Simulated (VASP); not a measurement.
# Lu in VASP: a series of runs

Aim: see how the results for Lu move with the level of theory and the settings. Levels: PBE+D3(BJ), PBEsol. Tasks: elastic constants, single point.

Everything below comes from runs of VASP 6.6.1. Logs are shortened: lines on timing, memory, paths and dates and some standing lists are left out, and cuts for length are marked.

### 1 The cell of the first run

The structure is cubic, space group Im-3m (No. 229). The conventional cell has a = 3.908 Å, b = 3.908 Å, c = 3.908 Å, α = 90.00°, β = 90.00°, γ = 90.00°. Lu (site symmetry m-3m) has 14 Lu at 3.38 to 3.91 Å within 4.4 Å.

This isn't the form of Lu at room conditions, which is hcp.

### 2 Elastic constants, PBE+D3(BJ)

INCAR

```
SYSTEM = Lu
  ALGO = Normal
  EDIFF = 1E-8
  ENCUT = 600
  GGA = PE
  GGA_COMPAT = .False.
  IBRION = 6
  ISIF = 3
  ISMEAR = 0
  IVDW = 12
  LASPH = .True.
  LCHARG = .False.
  LREAL = .False.
  LWAVE = .False.
  NBANDS = 18
  NELM = 120
  NFREE = 2
  NSW = 1
  POTIM = 0.015
  PREC = Accurate
  SIGMA = 0.15
```

KPOINTS

```
k-points
0
Gamma
  8 8 8
  0 0 0
```

POSCAR

```
Lu
1.0
   -1.9541071100      1.9541071100      1.9541071100
    1.9541071100     -1.9541071100      1.9541071100
    1.9541071100      1.9541071100     -1.9541071100
Lu
1
Direct
    0.0000000000      0.0000000000      0.0000000000
```

Potentials or basis: VASP PAW PBE potentials, release 64 (Lu).

On the command line:

```bash
$ cat potpaw_PBE.64/Lu/POTCAR > POTCAR
$ mpirun -np 1 vasp_std > vasp.out
```

OUTCAR:

```text
SYSTEM = Lu
   EDIFF = 1E-8
   ENCUT = 600
   GGA = PE
   IBRION = 6
   ISIF = 3
   ISMEAR = 0
   IVDW = 12
   LASPH = .True.
   LREAL = .False.
   NELM = 120
   NFREE = 2
   NSW = 1
   POTIM = 0.015
   PREC = Accurate
 IVDW          = 12

 ion  position               nearest neighbor table
   1  0.000  0.000  0.000-

  LATTYP: Found a body centered cubic cell.
 ALAT       =     3.9082142200

  Lattice vectors:

 A1 = (  -1.9541071100,   1.9541071100,   1.9541071100)
 A2 = (   1.9541071100,  -1.9541071100,   1.9541071100)
 A3 = (   1.9541071100,   1.9541071100,  -1.9541071100)

Analysis of symmetry for initial positions (statically):
=====================================================================
 Subroutine PRICEL returns:
 Original cell was already a primitive cell.

 Routine SETGRP: Setting up the symmetry group for a
 body centered cubic supercell.

 Subroutine GETGRP returns: Found 48 space group operations
 (whereof 48 operations were pure point group operations)
 out of a pool of 48 trial point group operations.

The static configuration has the point symmetry O_h .

Analysis of symmetry for dynamics (positions and initial velocities):
=====================================================================
 Subroutine PRICEL returns:
 Original cell was already a primitive cell.

 Routine SETGRP: Setting up the symmetry group for a
 body centered cubic supercell.

 Subroutine GETGRP returns: Found 48 space group operations
 (whereof 48 operations were pure point group operations)
 out of a pool of 48 trial point group operations.

The dynamic configuration has the point symmetry O_h .

 Subroutine INISYM returns: Found 48 space group operations
 (whereof 48 operations are pure point group operations),
 and found     1 'primitive' translations

----------------------------------------------------------------------------------------

[... 334 lines left out ...]
--------------------------------------- Ionic step       15  -------------------------------------------

 number of electron      24.9999999 magnetization

 Free energy of the ion-electron system (eV)
  ---------------------------------------------------
  ext. energy  EPLUGINS =         0.00000000
  ---------------------------------------------------
  free energy    TOTEN  =        -4.39353423 eV

  energy without entropy =       -4.36841049  energy(sigma->0) =       -4.38097236

 E-fermi :   2.2673     XC(G=0): -10.5557

 val. band max:        2.2052637081   @ k =   0.2500   0.2500   0.1250
 cond. band min:       2.2925431647   @ k =   0.3750   0.2500  -0.0000
 fundamental gap:      0.0872794566
 Fermi energy:         2.2672750199

 k-point     1 :       0.0000    0.0000    0.0000
  band No.  band energies     occupation
      1     -54.1767      2.00000
      2     -24.6085      2.00000
      3     -24.6085      2.00000
      4     -24.6085      2.00000
      5      -3.8175      2.00000
      6      -2.9267      2.00000
[... 481 lines left out ...]
      5      -2.9136      2.00000
      6      -2.8947      2.00000
[... 10 lines left out ...]
     17       7.5598      0.00000
     18      12.0074      0.00000

 [... further k-points ...]

------------------------ aborting loop because EDIFF is reached ----------------------------------------

 Edisp (eV)   -0.34387

 E8    (eV) :    -0.1800
[... 24 lines left out ...]
  FREE ENERGIE OF THE ION-ELECTRON SYSTEM (eV)
  ---------------------------------------------------
  free  energy   TOTEN  =        -4.7374063375 eV

  energy  without entropy=       -4.7122825956  energy(sigma->0) =       -4.72484447

 INTERNAL STRAIN TENSORS FROM STRAINED CELLS
 ============================================

 INTERNAL STRAIN TENSOR FOR ION    1 for displacements in x,y,z  (eV/Angst):
          X           Y           Z          XY          YZ          ZX
  --------------------------------------------------------------------------------
  x     0.00000     0.00000    -0.00000     0.00000    -0.00000     0.00000
  y    -0.00000    -0.00000    -0.00000    -0.00000    -0.00000    -0.00000
  z     0.00000    -0.00000     0.00000     0.00000    -0.00000    -0.00000

 INTERNAL STRAIN TENSORS FROM DISPLACED ATOMS
 ============================================

 INTERNAL STRAIN TENSOR FOR ION    1 for displacements in x,y,z  (eV/Angst):
          X           Y           Z          XY          YZ          ZX
  --------------------------------------------------------------------------------
  x     0.00000     0.00000     0.00000     0.00000     0.00000     0.00000
  y     0.00000     0.00000     0.00000     0.00000     0.00000     0.00000
  z     0.00000     0.00000     0.00000     0.00000     0.00000     0.00000

 Eigenvectors and eigenvalues of the dynamical matrix
 ----------------------------------------------------

   1 f/i=    0.000000 THz     0.000000 2PiTHz    0.000000 cm-1     0.000000 meV
             X         Y         Z           dx          dy          dz
      0.000000  0.000000  0.000000     0.099504    0.995037    0.000000

   2 f/i=    0.000000 THz     0.000000 2PiTHz    0.000000 cm-1     0.000000 meV
             X         Y         Z           dx          dy          dz
      0.000000  0.000000  0.000000     0.995037   -0.099504    0.000000

   3 f/i=    0.000000 THz     0.000000 2PiTHz    0.000000 cm-1     0.000000 meV
             X         Y         Z           dx          dy          dz
      0.000000  0.000000  0.000000     0.000000    0.000000    1.000000

--------------------------------------------------------------------------------------------------------

 ELASTIC MODULI CONTR FROM IONIC RELAXATION (kBar)
 Direction    XX          YY          ZZ          XY          YZ          ZX
 --------------------------------------------------------------------------------
 XX           0.0000      0.0000      0.0000      0.0000      0.0000      0.0000
 YY           0.0000      0.0000      0.0000      0.0000      0.0000      0.0000
 ZZ           0.0000      0.0000      0.0000      0.0000      0.0000      0.0000
 XY           0.0000      0.0000      0.0000      0.0000      0.0000      0.0000
 YZ           0.0000      0.0000      0.0000      0.0000      0.0000      0.0000
 ZX           0.0000      0.0000      0.0000      0.0000      0.0000      0.0000
 --------------------------------------------------------------------------------

 TOTAL ELASTIC MODULI (kBar)
 Direction    XX          YY          ZZ          XY          YZ          ZX
 --------------------------------------------------------------------------------
 XX         316.2321    446.7903    446.7903      0.0000     -0.0000      0.0000
 YY         446.7903    316.2321    446.7903      0.0000      0.0000      0.0000
 ZZ         446.7903    446.7903    316.2321      0.0000     -0.0000     -0.0000
 XY           0.0000      0.0000      0.0000    253.7158      0.0000      0.0000
 YZ          -0.0000      0.0000     -0.0000      0.0000    253.7158      0.0000
 ZX           0.0000      0.0000     -0.0000      0.0000      0.0000    253.7158
 --------------------------------------------------------------------------------
```

Wall time 8.8 min (1 thread of AMD EPYC 7R13 (Zen 3), shared host); peak memory 0.28 GiB.

What came out:

* Elastic constants C11, C12, C44: 29, 43, 25 GPa
* Voigt bulk modulus: 38 GPa
* Dispersion energy per atom: -0.344 eV

Elastic tensor in Voigt notation (GPa, in the Cartesian axes of the cell as first typed):
```
29 43 43  0  0  0
43 29 43  0  0  0
43 43 29  0  0  0
 0  0  0 25  0  0
 0  0  0  0 25  0
 0  0  0  0  0 25
```

Clamped-ion elastic tensor (GPa):
```
29 43 43  0  0  0
43 29 43  0  0  0
43 43 29  0  0  0
 0  0  0 25  0  0
 0  0  0  0 25  0
 0  0  0  0  0 25
```

On the elastic constants: the cell is under a tension of 2.2 GPa (a pressure of −2.2 GPa), the mean of the first three numbers on the first "in kB" line of OUTCAR. By the convention of its IBRION = 6 tables, VASP leaves the pressure out of the nine constants of the upper-left block (C11, C12, …, C33). The slopes of stress against strain, which give the moduli and decide stability, include it. So 2.2 GPa was taken from those nine, and the others, such as C44, are unchanged. That makes C11 29 GPa in place of 32, and the Voigt bulk modulus 38 GPa in place of 40. The table in the OUTCAR excerpt is as VASP printed it.

Caveat: the cell is under stress, which shifts elastic constants; three body term missing; the elastic tensor has a negative eigenvalue, so either the cell is unstable as it stands or the mesh is too thin; spin-orbit coupling is left out, which moves the levels of the heavy elements.

### 3 Single point, PBEsol (the cell strained at random)

POSCAR

```
Lu
1.0
   -1.9493910000      1.9662340000      1.9244200000
    1.9505190000     -1.9992570000      1.9585710000
    1.9378710000      1.9877370000     -1.9574420000
Lu
1
Direct
    0.0000000000      0.0000000000      0.0000000000
```

INCAR.step1

```
PREC = Accurate ; ENCUT = 520
EDIFF = 1E-6 ; ISMEAR = 1
SIGMA = 0.15 ; LREAL = False
LASPH = True ; NELM = 100
ALGO = Normal ; ISIF = 2
LWAVE = False ; LCHARG = True
GGA = PS ; NBANDS = 18
```

KPOINTS.step1

```
regular mesh
0
Gamma
  7 7 7
```

INCAR.step2

```
PREC = Accurate ; ENCUT = 520
EDIFF = 1E-6 ; ISMEAR = -5
SIGMA = 0.15 ; LREAL = False
LASPH = True ; NELM = 100
ALGO = Normal ; ISIF = 2
LWAVE = False ; LCHARG = False
GGA = PS ; LORBIT = 10
NBANDS = 18 ; NEDOS = 1001
ICHARG = 11
```

KPOINTS.step2

```
regular mesh
0
Gamma
  11 11 11
```

Potentials or basis: VASP PAW PBE potentials, release 64 (Lu).

On the command line:

```bash
$ cat potpaw_PBE.64/Lu/POTCAR > POTCAR
$ cp INCAR.step1 INCAR
$ cp KPOINTS.step1 KPOINTS
$ mpirun -np 1 vasp_std > vasp.out
$ cp INCAR.step2 INCAR
$ cp KPOINTS.step2 KPOINTS
$ mpirun -np 1 vasp_std > vasp.out
```

Run time: 6.5 min. Hardware: 1 thread of Intel Xeon 8259CL, shared host; peak memory 0.46 GiB.

The run converged. Its results:

```yaml
Valence_electrons_inside_the_program's_atomic_spheres: Lu 23.10
```

Levels at points of the mesh, in eV from the Fermi level:
```tsv
k point	band 8	band 9	band 10	band 11	band 12	band 13	band 14	band 15	band 16	band 17
(0.00, 0.00, 0.00)	-5.19	-5.11	-5.10	-5.10	-5.08	1.94	1.99	2.21	4.16	4.37
```

Caveat: the cell differs from its parent crystal (the cell strained at random); the PAW data sets were made with another functional, which shifts forces and pressure a little; spin-orbit coupling is left out, which moves the levels of the heavy elements; tetrahedron occupations give inexact forces and stress in metals.
